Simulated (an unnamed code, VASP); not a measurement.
## Two plane-wave programs on HfSiO4

File INCAR:

```
SYSTEM = HfSiO4
PREC = Accurate
ENCUT = 600
EDIFF = 1E-7
ISMEAR = 0
SIGMA = 0.1
LREAL = .False.
LASPH = .True.
NELM = 120
ALGO = Normal
ISIF = 3
LWAVE = .False.
LCHARG = .False.
GGA = PE
IBRION = 2
NSW = 90
EDIFFG = -0.04
GGA_COMPAT = .False.
NELMIN = 4
```

The input KPOINTS:

```
Automatic mesh
0
Gamma
  6 6 6
  0 0 0
```

POSCAR

```
HfSiO4
1.0
   -2.0937252400      2.2889030500      3.7083777600
    2.0937252400     -2.2889030500      3.7083777600
    2.0937252400      2.2889030500     -3.7083777600
Hf Si O
1 1 4
Direct
    0.0000000000      0.0000000000      0.0000000000
    0.5000000000      0.0000000000      0.5000000000
    0.6399999900      0.0989999800      0.9589999800
    0.1399999900      0.6810000100      0.0410000200
    0.3600000100      0.3189999900      0.4589999800
    0.8600000100      0.9010000200      0.5410000200
```

Input for the unnamed code:

```yaml
crystal:
  lattice:
    - [-2.09372524, 2.28890305, 3.70837776]
    - [2.09372524, -2.28890305, 3.70837776]
    - [2.09372524, 2.28890305, -3.70837776]
  atoms:
    - { symbol: Hf, position: [0.0, 0.0, 0.0] }
    - { symbol: Si, position: [0.5, 0.0, 0.5] }
    - { symbol: O, position: [0.63999999, 0.09899998, 0.95899998] }
    - { symbol: O, position: [0.13999999, 0.68100001, 0.04100002] }
    - { symbol: O, position: [0.36000001, 0.31899999, 0.45899998] }
    - { symbol: O, position: [0.86000001, 0.90100002, 0.54100002] }
basis:
  ecutwfc: 420
kpoints:
  mp_grid: { grid: [6, 6, 6] }
hamiltonian:
  xc: pbe
scf:
  occupations: { method: gaussian, width: 0.1 }
  lower_state_search: "off"
output:
  forces: true
  stress: true
  eigenvalues: true
relax:
  adjacent_minimum: "off"
  f_tol: 0.04
  max_steps: 70
  cell: { stress_tol: 0.4 }
```

Alike in both runs: task relaxation of cell and atoms; functional PBE; k mesh 6 × 6 × 6; occupations gaussian, width 0.1 eV; no spin polarisation.

```csv
,VASP,unnamed code
version,VASP 6.6.1,unnamed code
potentials or method,"VASP PAW PBE potentials, release 64 (Hf_pv, Si, O)","scalar-relativistic, plane waves, PAW"
plane-wave cutoff (eV),600,420
valence electrons in the cell,38,54
```

```tsv
	VASP	unnamed code	unnamed code less VASP
gap on the k mesh at the Fermi level, each at its own relaxed structure (eV)	3.45	3.53	+0.082
relaxed volume (Å³/atom)	10.51	10.84	+0.332
relaxed length of the cell vector where the two differ most in proportion (Å)	4.398	4.467	+0.0690
```

VASP's potentials hold 38 valence electrons a cell and the unnamed code's 54, so a difference there can come from the potentials and not from the codes.

Spin-orbit coupling is off throughout.

How long it took:

- unnamed code: 9.8 min of wall time on 1 thread of an Intel Xeon at 2.5 GHz (Skylake/Cascade Lake), started by `dft run input.yaml --threads 1 --pin off --max-ram 2560MiB --backend cpu --events-out ev --progress --plain --runs-dir out`.

Each time is that of a single run on a host shared with other jobs, which can slow it. The unnamed code's time covers its whole relaxation, of 25 steps. The unnamed code was a development build.
